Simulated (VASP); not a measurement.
# ZnS (P6_3mc) in VASP: notebook

ZnS is run at these levels: RPBE, LDA, revPBE+D4; tasks: single point.

Everything below comes from runs of VASP 6.6.1. Logs are shortened: lines on timing, memory, paths and dates and some standing lists are left out, and cuts for length are marked.

## 1. The cell of the first run

Symmetry: P6_3mc, No. 186, hexagonal system. Conventional cell: a = 3.807 Å, b = 3.807 Å, c = 6.248 Å, α = 90.00°, β = 90.00°, γ = 120.00°. Zn (site symmetry 3m) has 4 S at 2.33 to 2.34 Å within 3.1 Å. Within 3.1 Å of S (site symmetry 3m) lie 4 Zn at 2.33 to 2.34 Å.

## 2. Single point, RPBE

The input, INCAR:

```
SYSTEM = ZnS
  PREC = Accurate
  ENCUT = 500
  EDIFF = 1E-6
  ISMEAR = 0
  SIGMA = 0.05
  LREAL = .False.
  LASPH = .True.
  NELM = 120
  ALGO = Normal
  ISIF = 2
  LWAVE = .False.
  LCHARG = .False.
  GGA = RP
  NBANDS = 26
  GGA_COMPAT = .False.
```

The input, KPOINTS:

```
regular mesh
0
Gamma
  8 8 4
  0 0 0
```

The input, POSCAR:

```
ZnS
1.0
    3.8068506044      0.0000000000      0.0000000000
   -1.9034253022      3.2968293318      0.0000000000
    0.0000000000      0.0000000000      6.2475893789
Zn S
2 2
Direct
    0.3333333333      0.6666666667      0.0054009070
    0.6666666667      0.3333333333      0.5054009070
    0.3333333333      0.6666666667      0.3795990930
    0.6666666667      0.3333333333      0.8795990930
```

Potentials or basis: VASP PAW PBE potentials, release 64 (Zn, S).

On the command line:

```console
cat potpaw_PBE.64/Zn/POTCAR potpaw_PBE.64/S/POTCAR > POTCAR
mpirun -np 1 vasp_std > vasp.out
```

OUTCAR:

```text
SYSTEM = ZnS
   PREC = Accurate
   ENCUT = 500
   EDIFF = 1E-6
   ISMEAR = 0
   LREAL = .False.
   LASPH = .True.
   NELM = 120
   ISIF = 2
   GGA = RP

 ion  position               nearest neighbor table
   1  0.333  0.667  0.005-   4 2.33   4 2.33   4 2.33   3 2.34
   2  0.667  0.333  0.505-   3 2.33   3 2.33   3 2.33   4 2.34
   3  0.333  0.667  0.380-   2 2.33   2 2.33   2 2.33   1 2.34
   4  0.667  0.333  0.880-   1 2.33   1 2.33   1 2.33   2 2.34

  LATTYP: Found a hexagonal cell.
 ALAT       =     3.8068506044
 C/A-ratio  =     1.6411438294

  Lattice vectors:

 A1 = (   3.8068506044,   0.0000000000,   0.0000000000)
 A2 = (  -1.9034253022,   3.2968293318,   0.0000000000)
 A3 = (   0.0000000000,   0.0000000000,   6.2475893789)

Analysis of symmetry for initial positions (statically):
=====================================================================
 Subroutine PRICEL returns:
 Original cell was already a primitive cell.

 Routine SETGRP: Setting up the symmetry group for a
 hexagonal supercell.

 Subroutine GETGRP returns: Found 12 space group operations
 (whereof  6 operations were pure point group operations)
 out of a pool of 24 trial point group operations.

The static configuration has the point symmetry C_3v.
 The point group associated with its full space group is C_6v.

Analysis of symmetry for dynamics (positions and initial velocities):
=====================================================================
 Subroutine PRICEL returns:
 Original cell was already a primitive cell.

 Routine SETGRP: Setting up the symmetry group for a
 hexagonal supercell.

 Subroutine GETGRP returns: Found 12 space group operations
 (whereof  6 operations were pure point group operations)
 out of a pool of 24 trial point group operations.

The dynamic configuration has the point symmetry C_3v.
 The point group associated with its full space group is C_6v.

 Subroutine INISYM returns: Found 12 space group operations
 (whereof  6 operations are pure point group operations),
 and found     1 'primitive' translations

----------------------------------------------------------------------------------------

                                     Primitive cell

  volume of cell :      78.4106

  direct lattice vectors                    reciprocal lattice vectors
     3.806850604  0.000000000  0.000000000     0.262684330  0.151660869  0.000000000
    -1.903425302  3.296829332  0.000000000     0.000000000  0.303321737  0.000000000
     0.000000000  0.000000000  6.247589379     0.000000000  0.000000000  0.160061736

  length of vectors
     3.806850604  3.806850604  6.247589379     0.303321737  0.303321737  0.160061736

  position of ions in fractional coordinates (direct lattice)
     0.333333333  0.666666667  0.005400907
     0.666666667  0.333333333  0.505400907
     0.333333333  0.666666667  0.379599093
     0.666666667  0.333333333  0.879599093

  ion indices of the primitive-cell ions
   primitive index   ion index
                 1           1
                 2           2
                 3           3
                 4           4

----------------------------------------------------------------------------------------

 KPOINTS: regular mesh

Automatic generation of k-mesh.
 Grid dimensions read from file:
 generate k-points for:    8    8    4

 Generating k-lattice:

  Cartesian coordinates                     Fractional coordinates (reciprocal lattice)
     0.032835541  0.018957609  0.000000000     0.125000000 -0.000000000  0.000000000
     0.000000000  0.037915217  0.000000000     0.000000000  0.125000000  0.000000000
     0.000000000  0.000000000  0.040015434     0.000000000  0.000000000  0.250000000

  Length of vectors
     0.037915217  0.037915217  0.040015434

  Shift w.r.t. Gamma in fractional coordinates (k-lattice)
     0.000000000  0.000000000  0.000000000

 Subroutine IBZKPT returns following result:
 ===========================================

 Found     30 irreducible k-points:

 Following reciprocal coordinates:
            Coordinates               Weight
  0.000000  0.000000  0.000000      1.000000
  0.125000  0.000000  0.000000      6.000000
  0.250000  0.000000  0.000000      6.000000
  0.375000  0.000000  0.000000      6.000000
  0.500000  0.000000  0.000000      3.000000
  0.125000  0.125000  0.000000      6.000000
[... 16 lines left out ...]
  0.250000  0.000000  0.500000      6.000000
  0.375000  0.000000  0.500000      6.000000
 [... further k-points ...]
   k-points           NKPTS =     30   k-points in BZ     NKDIM =     30   number of bands    NBANDS=     26
   number of dos      NEDOS =    301   number of ions     NIONS =      4
   total plane-waves  NPLWV =  37632
   dimension x,y,z NGX =    28 NGY =   28 NGZ =   48
   dimension x,y,z NGXF=    56 NGYF=   56 NGZF=   96
   ions per type =               2   2
   NGX,Y,Z   is equivalent  to a cutoff of  12.23, 12.23, 12.77 a.u.
   NGXF,Y,Z  is equivalent  to a cutoff of  24.46, 24.46, 25.55 a.u.
 SYSTEM =  ZnS
   PREC   = accura    normal or accurate (medium, high low for compatibility)
   ISTART =      0    job   : 0-new  1-cont  2-samecut
   ICHARG =      2    charge: 1-file 2-atom 10-const
   ISPIN  =      1    spin polarized calculation?
   LNONCOLLINEAR =      F non collinear calculations
   LSORBIT =      F    spin-orbit coupling
   LASPH  =      T    aspherical Exc in radial PAW
   ENCUT  =  500.0 eV  36.75 Ry    6.06 a.u.   6.94  6.94 11.39*2*pi/ulx,y,z
   NELM   =    120;   NELMIN=  2; NELMDL= -5     # of ELM steps
   EDIFF  = 0.1E-05   stopping-criterion for ELM
   LREAL  =      F    real-space projection
[... 7 lines left out ...]
   TEBEG  =    0.0;   TEEND  =   0.0 temperature during run
   PSTRESS=    0.0 pullay stress
   NELECT =      36.0000    total number of electrons
   NUPDOWN=      -1.0000    fix difference up-down
   EMIN   =  10.00;   EMAX   =-10.00  energy-range for DOS
   EFERMI =   0.00;   METHOD = LEGACY
   ISMEAR =     0;   SIGMA  =   0.05  broadening in eV -4-tet -1-fermi 0-gaus
   EFERMI_NEDOS =   21; number of points for ismear=-14 and -15
   IALGO  =     38    algorithm
   IMIX   =      4    mixing-type and parameters
     AMIX     =   0.40;   BMIX     =  1.00
     AMIX_MAG =   1.60;   BMIX_MAG =  1.00
  volume/ion in A,a.u.               =      19.60       132.29
  Fermi-wavevector in a.u.,A,eV,Ry     =   1.262944  2.386618 21.701665  1.595027
  Thomas-Fermi vector in A             =   2.396326
   LORBIT       =      0    0 simple, 1 ext, 2 COOP (PROOUT), +10 PAW based schemes
   GGA     = RP    functional components
   LHFCALC =     F    Hartree Fock is set to
   AEXX    =    0.0000 exact exchange contribution
   IVDW    =     0    specifies the selected vdW correction
   LEPSILON=     F    determine dielectric tensor
   LRPA    =     F    only Hartree local field effects (RPA)
 non-spin polarized calculation
 Gauss-broadening in eV      SIGMA  =   0.05
  energy-cutoff  :      500.00
  volume of cell :       78.41
 maximum number of plane-waves:      2012
 NGX is ok and might be reduce to    28

 number of electron      35.9999993 magnetization

 Free energy of the ion-electron system (eV)
  ---------------------------------------------------
  ext. energy  EPLUGINS =         0.00000000
  ---------------------------------------------------
  free energy    TOTEN  =       -12.32057696 eV

  energy without entropy =      -12.32057696  energy(sigma->0) =      -12.32057696

 E-fermi :   2.5564     XC(G=0):  -9.4345

 val. band max:        2.2980702875   @ k =   0.0000   0.0000   0.0000
 cond. band min:       4.6780185704   @ k =   0.0000   0.0000   0.0000
 fundamental gap:      2.3799482829
 Fermi energy:         2.5564255720

 k-point     1 :       0.0000    0.0000    0.0000
  band No.  band energies     occupation
      1     -10.8974      2.00000
      2      -9.9668      2.00000
      3      -4.0272      2.00000
      4      -4.0128      2.00000
      5      -4.0128      2.00000
      6      -3.9288      2.00000
[... 18 lines left out ...]
     25      10.0343      0.00000
     26      11.7672      0.00000

 k-point     2 :       0.1250    0.0000    0.0000
  band No.  band energies     occupation
      1     -10.7929      2.00000
      2      -9.9087      2.00000
      3      -4.0232      2.00000
      4      -4.0023      2.00000
      5      -3.9920      2.00000
      6      -3.9169      2.00000
[... 18 lines left out ...]
     25      10.5068      0.00000
     26      11.0693      0.00000

 k-point     3 :       0.2500    0.0000    0.0000
  band No.  band energies     occupation
      1     -10.5127      2.00000
      2      -9.7734      2.00000
      3      -4.0254      2.00000
      4      -3.9624      2.00000
      5      -3.9484      2.00000
      6      -3.8573      2.00000
[... 18 lines left out ...]
     25      10.9136      0.00000
     26      11.2546      0.00000

 k-point     4 :       0.3750    0.0000    0.0000
  band No.  band energies     occupation
      1     -10.1670      2.00000
      2      -9.6662      2.00000
      3      -4.0091      2.00000
      4      -3.9167      2.00000
      5      -3.8986      2.00000
      6      -3.7416      2.00000
[... 18 lines left out ...]
     25      11.2771      0.00000
     26      12.7757      0.00000
[... 496 lines left out ...]
      1     -10.3855      2.00000
      2     -10.3855      2.00000
      3      -4.0163      2.00000
      4      -4.0163      2.00000
      5      -3.9523      2.00000
      6      -3.9523      2.00000
[... 18 lines left out ...]
     25       9.6852      0.00000
     26       9.6852      0.00000

 k-point    23 :       0.2500    0.0000    0.5000
  band No.  band energies     occupation
      1     -10.1628      2.00000
      2     -10.1628      2.00000
      3      -4.0249      2.00000
      4      -4.0249      2.00000
      5      -3.8900      2.00000
      6      -3.8900      2.00000
[... 18 lines left out ...]
     25      10.4276      0.00000
     26      10.4276      0.00000

 k-point    24 :       0.3750    0.0000    0.5000
  band No.  band energies     occupation
      1      -9.9172      2.00000
      2      -9.9172      2.00000
      3      -4.0174      2.00000
      4      -4.0174      2.00000
      5      -3.8319      2.00000
      6      -3.8319      2.00000
[... 18 lines left out ...]
     25      11.2863      0.00000
     26      11.2863      0.00000

 [... further k-points ...]

------------------------ aborting loop because EDIFF is reached ----------------------------------------

  FORCE on cell =-STRESS in cart. coord.  units (eV):
  Direction    XX          YY          ZZ          XY          YZ          ZX
  --------------------------------------------------------------------------------------
  -------------------------------------------------------------------------------------
  Total        2.3938278      2.3938278      2.3856189      0.0000000      0.0000000      0.0000000
  in kB       48.9134962     48.9134962     48.7457632      0.0000000      0.0000000      0.0000000
  external PRESSURE =      48.8575852 kB  Pullay stress =       0.0000000 kB

 VOLUME and BASIS-vectors are now :
 -----------------------------------------------------------------------------
  energy-cutoff  :      500.00
  volume of cell :       78.41
      direct lattice vectors                 reciprocal lattice vectors
     3.806850604  0.000000000  0.000000000     0.262684330  0.151660869  0.000000000
    -1.903425302  3.296829332  0.000000000     0.000000000  0.303321737  0.000000000
     0.000000000  0.000000000  6.247589379     0.000000000  0.000000000  0.160061736

 POSITION                                       TOTAL-FORCE (eV/Angst)
 -----------------------------------------------------------------------------------
     -0.00000      2.19789      0.03374         0.000000     -0.000000      0.001244
      1.90343      1.09894      3.15754        -0.000000      0.000000      0.001244
     -0.00000      2.19789      2.37158         0.000000      0.000000     -0.001244
      1.90343      1.09894      5.49537        -0.000000      0.000000     -0.001244
 -----------------------------------------------------------------------------------
    total drift:                               -0.000000     -0.000000     -0.000386

  FREE ENERGIE OF THE ION-ELECTRON SYSTEM (eV)
  ---------------------------------------------------
  free  energy   TOTEN  =       -12.3205769609 eV

  energy  without entropy=      -12.3205769609  energy(sigma->0) =      -12.32057696
```

It took 93 s on 1 thread of Intel Xeon 8259CL, shared host; peak memory 0.21 GiB.

What came out:

```
Free energy            : -12.3206 eV
Pressure               : 4.9 GPa
Band gap on the k mesh : 2.38 eV
```

Caveat: the cell stands under pressure; the PAW data sets were made with another functional, which shifts forces and pressure a little.

## 3. Single point, LDA

The input, INCAR:

```
PREC = Accurate
ENCUT = 500
EDIFF = 1E-6
ISMEAR = 0
SIGMA = 0.05
LREAL = F
LASPH = T
NELM = 120
ALGO = Normal
ISIF = 2
LWAVE = F
LCHARG = F
GGA = CA
NBANDS = 26
GGA_COMPAT = F
```

The input, KPOINTS:

```
Automatic mesh
0
Gamma
  8 8 4
```

POSCAR is that of step 2.

Potentials or basis: VASP PAW LDA potentials, release 64 (Zn, S).

On the command line:

```console
cat potpaw_LDA.64/Zn/POTCAR potpaw_LDA.64/S/POTCAR > POTCAR
mpirun -np 1 vasp_std > vasp.out
```

Run time: 71 s. Hardware: 1 thread of Intel Xeon 8259CL, shared host; peak memory 0.18 GiB.

It converged, with:

| Property | Result |
| --- | --- |
| Free energy | -16.3548 eV |
| Pressure | -3.9 GPa |
| Largest force | 0.006 eV/Å |
| Band gap on the k mesh | 1.98 eV |

Forces in eV/Å, atoms in the order of the input:
```
Zn   0.000  0.000 -0.006
Zn   0.000  0.000 -0.006
S    0.000  0.000  0.006
S    0.000  0.000  0.006
```

Levels at points of the mesh, in eV from the valence-band top:
```
           k point  band 14  band 15  band 16  band 17  band 18  band 19  band 20  band 21  band 22  band 23
(0.00, 0.00, 0.00)    -0.91    -0.91    -0.09     0.00     0.00     1.98     2.92     6.16     6.16     6.42
(0.50, 0.00, 0.00)    -4.21    -3.35    -2.27    -1.74    -0.90     3.47     4.09     4.93     6.77     7.24
(0.00, 0.00, 0.50)    -2.96    -0.48    -0.48    -0.48    -0.48     3.37     3.37     6.63     6.63     6.63
(0.50, 0.00, 0.50)    -4.98    -1.67    -1.67    -1.64    -1.64     3.34     3.34     5.06     5.06     8.69
```

Caveat: the cell stands under tension. As with any semilocal functional, this LDA gap is likely too small.

[end of part 1 of 2]
